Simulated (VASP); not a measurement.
# SnSe2 (P6_3/mmc) in VASP: relaxation of cell and atoms with r2SCAN+rVV10

Aim: the relaxation of cell and atoms of SnSe2 with r2SCAN+rVV10.

Everything below comes from runs of VASP 6.6.1. Logs are shortened: lines on timing, memory, paths and dates and some standing lists are left out, and cuts for length are marked.

### Step 1. The cell of the first run

The structure is hexagonal, space group P6_3/mmc (No. 194). The conventional cell has a = 3.836 Å, b = 3.836 Å, c = 11.461 Å, α = 90.00°, β = 90.00°, γ = 120.00°. Within 4.0 Å of Sn (site symmetry -6m2) lie 8 Se at 2.82 to 3.99 Å and 6 Sn at 3.84 Å. Se (site symmetry 3m) has 4 Sn at 2.82 to 3.99 Å and 10 Se at 3.15 to 3.84 Å within 4.0 Å.

### Step 2. Relaxation of cell and atoms, r2SCAN+rVV10

POSCAR reads:

```
SnSe2
1.0
    3.8358663489      0.0000000000      0.0000000000
   -1.9179331745      3.3219577037      0.0000000000
    0.0000000000      0.0000000000     11.4610256311
Sn Se
2 4
Direct
    0.3333333333      0.6666666667      0.2500000000
    0.6666666667      0.3333333333      0.7500000000
    0.6666666667      0.3333333333      0.4022156175
    0.6666666667      0.3333333333      0.0977843825
    0.3333333333      0.6666666667      0.9022156175
    0.3333333333      0.6666666667      0.5977843825
```

INCAR.step1 reads:

```
ALGO = Normal ; EDIFF = 1E-5
EDIFFG = -0.005 ; ENCUT = 550
GGA = PE ; GGA_COMPAT = False
IBRION = 2 ; ISIF = 3
ISMEAR = -1 ; LASPH = True
LCHARG = False ; LREAL = False
LWAVE = True ; NELM = 120
NELMIN = 4 ; NSW = 100
PREC = Accurate ; SIGMA = 0.02
```

INCAR.step2 reads:

```
ALGO = Normal ; BPARAM = 11.95
CPARAM = 0.0093 ; EDIFF = 1E-7
EDIFFG = -0.005 ; ENCUT = 550
GGA_COMPAT = False ; IBRION = 2
ISIF = 3 ; ISMEAR = -1
ISTART = 1 ; IVDW_NL = 2
LASPH = True ; LCHARG = False
LMIXTAU = True ; LREAL = False
LUSE_VDW = True ; LWAVE = False
METAGGA = R2SCAN ; NELM = 120
NELMIN = 4 ; NSW = 80
PREC = Accurate ; SIGMA = 0.02
```

KPOINTS reads:

```
k-points
0
Gamma
  12 12 2
```

Potentials or basis: VASP PAW PBE potentials, release 64 (Sn_d, Se).

Command:

```console
> cat potpaw_PBE.64/Sn_d/POTCAR potpaw_PBE.64/Se/POTCAR > POTCAR
> cp INCAR.step1 INCAR
> mpirun -np 1 vasp_std > vasp.out
> cp INCAR.step2 INCAR
> mpirun -np 1 vasp_std > vasp.out
```

OUTCAR:

```text
BPARAM = 11.95
   EDIFF = 1E-7
   EDIFFG = -0.005
   ENCUT = 550
   IBRION = 2
   ISIF = 3
   ISMEAR = -1
   ISTART = 1
   IVDW_NL = 2
   LASPH = True
   LREAL = False
   METAGGA = R2SCAN
   NELM = 120
   NELMIN = 4
   NSW = 80
   PREC = Accurate

 ion  position               nearest neighbor table
   1  0.333  0.667  0.250-   3 2.82   4 2.82   3 2.82   4 2.82   3 2.82   4 2.82
   2  0.667  0.333  0.750-   5 2.82   6 2.82   5 2.82   6 2.82   5 2.82   6 2.82
   3  0.667  0.333  0.402-   1 2.82   1 2.82   1 2.82
   4  0.667  0.333  0.098-   1 2.82   1 2.82   1 2.82
   5  0.333  0.667  0.902-   2 2.82   2 2.82   2 2.82
   6  0.333  0.667  0.598-   2 2.82   2 2.82   2 2.82

  LATTYP: Found a hexagonal cell.
 ALAT       =     3.8358663489
 C/A-ratio  =     2.9878584363

  Lattice vectors:

 A1 = (   3.8358663489,   0.0000000000,   0.0000000000)
 A2 = (  -1.9179331745,   3.3219577037,   0.0000000000)
 A3 = (   0.0000000000,   0.0000000000,  11.4610256311)

Analysis of symmetry for initial positions (statically):
=====================================================================
 Subroutine PRICEL returns:
 Original cell was already a primitive cell.

 Routine SETGRP: Setting up the symmetry group for a
 hexagonal supercell.

 Subroutine GETGRP returns: Found 24 space group operations
 (whereof 12 operations were pure point group operations)
 out of a pool of 24 trial point group operations.

The static configuration has the point symmetry D_3d.
 The point group associated with its full space group is D_6h.

Analysis of symmetry for dynamics (positions and initial velocities):
=====================================================================
 Subroutine PRICEL returns:
 Original cell was already a primitive cell.

 Routine SETGRP: Setting up the symmetry group for a
 hexagonal supercell.

 Subroutine GETGRP returns: Found 24 space group operations
 (whereof 12 operations were pure point group operations)
 out of a pool of 24 trial point group operations.

The dynamic configuration has the point symmetry D_3d.
 The point group associated with its full space group is D_6h.

 Subroutine INISYM returns: Found 24 space group operations
 (whereof 12 operations are pure point group operations),
 and found     1 'primitive' translations

----------------------------------------------------------------------------------------

                                     Primitive cell

  volume of cell :     146.0431

  direct lattice vectors                    reciprocal lattice vectors
     3.835866349  0.000000000  0.000000000     0.260697300  0.150513656  0.000000000
    -1.917933174  3.321957704  0.000000000     0.000000000  0.301027313  0.000000000
     0.000000000  0.000000000 11.461025631     0.000000000  0.000000000  0.087252226

  length of vectors
     3.835866349  3.835866349 11.461025631     0.301027313  0.301027313  0.087252226

  position of ions in fractional coordinates (direct lattice)
     0.333333333  0.666666667  0.250000000
     0.666666667  0.333333333  0.750000000
     0.666666667  0.333333333  0.402215617
     0.666666667  0.333333333  0.097784383
     0.333333333  0.666666667  0.902215617
     0.333333333  0.666666667  0.597784383

  ion indices of the primitive-cell ions
   primitive index   ion index
                 1           1
                 2           2
                 3           3
                 4           4
                 5           5
                 6           6

----------------------------------------------------------------------------------------

 KPOINTS: k-points

Automatic generation of k-mesh.
 Grid dimensions read from file:
 generate k-points for:   12   12    2

 Generating k-lattice:

  Cartesian coordinates                     Fractional coordinates (reciprocal lattice)
     0.021724775  0.012542805  0.000000000     0.083333333  0.000000000  0.000000000
     0.000000000  0.025085609  0.000000000     0.000000000  0.083333333  0.000000000
     0.000000000  0.000000000  0.043626113     0.000000000  0.000000000  0.500000000

  Length of vectors
     0.025085609  0.025085609  0.043626113

  Shift w.r.t. Gamma in fractional coordinates (k-lattice)
     0.000000000  0.000000000  0.000000000

 Subroutine IBZKPT returns following result:
 ===========================================

 Found     38 irreducible k-points:

 Following reciprocal coordinates:
            Coordinates               Weight
  0.000000  0.000000  0.000000      1.000000
  0.083333  0.000000  0.000000      6.000000
  0.166667  0.000000  0.000000      6.000000
  0.250000  0.000000  0.000000      6.000000
  0.333333  0.000000  0.000000      6.000000
  0.416667  0.000000  0.000000      6.000000
[... 16 lines left out ...]
  0.250000  0.000000  0.500000      6.000000
  0.333333  0.000000  0.500000      6.000000
 [... further k-points ...]
   k-points           NKPTS =     38   k-points in BZ     NKDIM =     38   number of bands    NBANDS=     31
   number of dos      NEDOS =    301   number of ions     NIONS =      6
   total plane-waves  NPLWV =  81000
   dimension x,y,z NGX =    30 NGY =   30 NGZ =   90
   dimension x,y,z NGXF=    60 NGYF=   60 NGZF=  180
   ions per type =               2   4
   NGX,Y,Z   is equivalent  to a cutoff of  13.00, 13.00, 13.05 a.u.
   NGXF,Y,Z  is equivalent  to a cutoff of  26.00, 26.00, 26.11 a.u.
 SYSTEM =  unknown system
   PREC   = accura    normal or accurate (medium, high low for compatibility)
   ISTART =      1    job   : 0-new  1-cont  2-samecut
   ICHARG =      0    charge: 1-file 2-atom 10-const
   ISPIN  =      1    spin polarized calculation?
   LNONCOLLINEAR =      F non collinear calculations
   LSORBIT =      F    spin-orbit coupling
   LASPH  =      T    aspherical Exc in radial PAW
   ENCUT  =  550.0 eV  40.42 Ry    6.36 a.u.   7.34  7.34 21.92*2*pi/ulx,y,z
   NELM   =    120;   NELMIN=  4; NELMDL=  0     # of ELM steps
   EDIFF  = 0.1E-06   stopping-criterion for ELM
   LREAL  =      F    real-space projection
   EDIFFG = -.5E-02   stopping-criterion for IOM
   NSW    =     80    number of steps for IOM
   IBRION =      2    ionic relax: 0-MD 1-quasi-New 2-CG
   NFREE  =      1    steps in history (QN), initial steepest desc. (CG)
   ISIF   =      3    stress and relaxation
   ISYM   =      2    0-nonsym 1-usesym 2-fastsym
   POTIM  = 0.5000    time-step for ionic-motion
   TEBEG  =    0.0;   TEEND  =   0.0 temperature during run
   PSTRESS=    0.0 pullay stress
   NELECT =      52.0000    total number of electrons
   NUPDOWN=      -1.0000    fix difference up-down
   EMIN   =  10.00;   EMAX   =-10.00  energy-range for DOS
   EFERMI =   0.00;   METHOD = LEGACY
   ISMEAR =    -1;   SIGMA  =   0.02  broadening in eV -4-tet -1-fermi 0-gaus
   EFERMI_NEDOS =   21; number of points for ismear=-14 and -15
   IALGO  =     38    algorithm
   IMIX   =      4    mixing-type and parameters
     AMIX     =   0.40;   BMIX     =  1.00
     AMIX_MAG =   1.60;   BMIX_MAG =  1.00
  volume/ion in A,a.u.               =      24.34       164.26
  Fermi-wavevector in a.u.,A,eV,Ry     =   1.160332  2.192709 18.318480  1.346370
  Thomas-Fermi vector in A             =   2.296916
   LORBIT       =      0    0 simple, 1 ext, 2 COOP (PROOUT), +10 PAW based schemes
   METAGGA = R2SCAN    functional components
   LHFCALC =     F    Hartree Fock is set to
   AEXX    =    0.0000 exact exchange contribution
   IVDW_NL    =     2    kernel type
   BPARAM     =11.9500
   IVDW    =     0    specifies the selected vdW correction
   LEPSILON=     F    determine dielectric tensor
   LRPA    =     F    only Hartree local field effects (RPA)
 conjugate gradient relaxation of ions
 non-spin polarized calculation
  energy-cutoff  :      550.00
  volume of cell :      146.04
 maximum number of plane-waves:      4345
 NGX is ok and might be reduce to    30

--------------------------------------- Ionic step        1  -------------------------------------------

 number of electron      51.9999999 magnetization

 Free energy of the ion-electron system (eV)
  ---------------------------------------------------
  ext. energy  EPLUGINS =         0.00000000
  ---------------------------------------------------
  free energy    TOTEN  =      -106.31658190 eV

  energy without entropy =     -106.31460378  energy(sigma->0) =     -106.31559284

------------------------ aborting loop because EDIFF is reached ----------------------------------------

  FORCE on cell =-STRESS in cart. coord.  units (eV):
  Direction    XX          YY          ZZ          XY          YZ          ZX
  --------------------------------------------------------------------------------------
  -------------------------------------------------------------------------------------
  Total        0.0367018      0.0367018      0.5547920     -0.0000000      0.0000000      0.0000000
  in kB        0.4026402      0.4026402      6.0863895     -0.0000000      0.0000000      0.0000000
  external PRESSURE =       2.2972233 kB  Pullay stress =       0.0000000 kB
[... 305 lines left out ...]
  energy  without entropy=     -106.3589742926  energy(sigma->0) =     -106.36012124

--------------------------------------- Ionic step        9  -------------------------------------------

 number of electron      51.9999975 magnetization

 Free energy of the ion-electron system (eV)
  ---------------------------------------------------
  ext. energy  EPLUGINS =         0.00000000
  ---------------------------------------------------
  free energy    TOTEN  =      -106.36129122 eV

  energy without entropy =     -106.35896069  energy(sigma->0) =     -106.36012595

 E-fermi :   5.1696     XC(G=0): -10.4344

 val. band max:        5.1490817387   @ k =   0.2500   0.0833   0.0000
 cond. band min:       5.2219337892   @ k =   0.5000   0.0000   0.5000
 fundamental gap:      0.0728520505
 Fermi energy:         5.1696277785

 k-point     1 :       0.0000    0.0000    0.0000
  band No.  band energies     occupation
      1     -17.3702      2.00000
      2     -17.3702      2.00000
      3     -17.3702      2.00000
      4     -17.3702      2.00000
      5     -17.3083      2.00000
      6     -17.3083      2.00000
[... 805 lines left out ...]
     30       8.0707      0.00000
     31       9.5376      0.00000

 [... further k-points ...]

------------------------ aborting loop because EDIFF is reached ----------------------------------------

  FORCE on cell =-STRESS in cart. coord.  units (eV):
  Direction    XX          YY          ZZ          XY          YZ          ZX
  --------------------------------------------------------------------------------------
  -------------------------------------------------------------------------------------
  Total       -0.0073212     -0.0073212     -0.0094770      0.0000000     -0.0000000      0.0000000
  in kB       -0.0790360     -0.0790360     -0.1023084      0.0000000     -0.0000000      0.0000000
  external PRESSURE =      -0.0867935 kB  Pullay stress =       0.0000000 kB
[... 21 lines left out ...]
  FREE ENERGIE OF THE ION-ELECTRON SYSTEM (eV)
  ---------------------------------------------------
  free  energy   TOTEN  =      -106.3612912194 eV

  energy  without entropy=     -106.3589606896  energy(sigma->0) =     -106.36012595

 reached required accuracy - stopping structural energy minimisation
```

Wall time 1.6 h (1 thread of Oxide Virtual Turin-like, shared host); peak memory 0.69 GiB.

What came out:

- Free energy: -106.3613 eV
- Relaxed volume: 24.74 Å³/atom
- Relaxed cell: a = 3.821 Å, b = 3.821 Å, c = 11.739 Å, α = 90.00°, β = 90.00°, γ = 120.00°
- Space group after relaxing (to 0.1 Å): P6_3/mmc (No. 194)
- Energy gained by relaxing: 7.5 meV/atom
- Ionic steps: 9
- Pressure after relaxing: 0.0 GPa
- Band gap on the k mesh: zero (bands 26 and 27 overlap by 0.61 eV)

Forces in eV/Å, atoms in the order of the input:
```
Sn   0.000  0.000  0.000
Sn   0.000  0.000  0.000
Se   0.000  0.000 -0.003
Se   0.000  0.000  0.003
Se   0.000  0.000 -0.003
Se   0.000  0.000  0.003
```

Step by step:
```
step  energy change (eV)  largest force (eV/Å)  pressure (GPa)  volume (Å³)
   1              0.0000                0.2996            0.23       146.04
   2             -0.0174                0.2278            0.06       146.78
   3             -0.0412                0.0237           -0.24       149.00
   4             -0.0444                0.0186            0.11       148.04
   5             -0.0447                0.0081            0.03       148.26
   6             -0.0447                0.0088            0.03       148.24
   7             -0.0447                0.0106           -0.01       148.37
   8             -0.0447                0.0106           -0.03       148.40
   9             -0.0447                0.0028           -0.01       148.41
```

Final structure:
```
Sn Se
1.0
     3.82078    0.00000    0.00000
    -1.91039    3.30889    0.00000
     0.00000    0.00000   11.73909
Sn Se
2 4
Direct
  0.33333 0.66667 0.25000
  0.66667 0.33333 0.75000
  0.66667 0.33333 0.39669
  0.66667 0.33333 0.10331
  0.33333 0.66667 0.89669
  0.33333 0.66667 0.60331
```

Caveat: semilocal functionals underestimate gaps, and a narrow one can read as zero; the PAW data sets were made with another functional, which shifts forces and pressure a little; spin-orbit coupling is left out, which moves the levels of the heavy elements.

The gap in the log of VASP goes by the Fermi energy; the results here count the filled bands.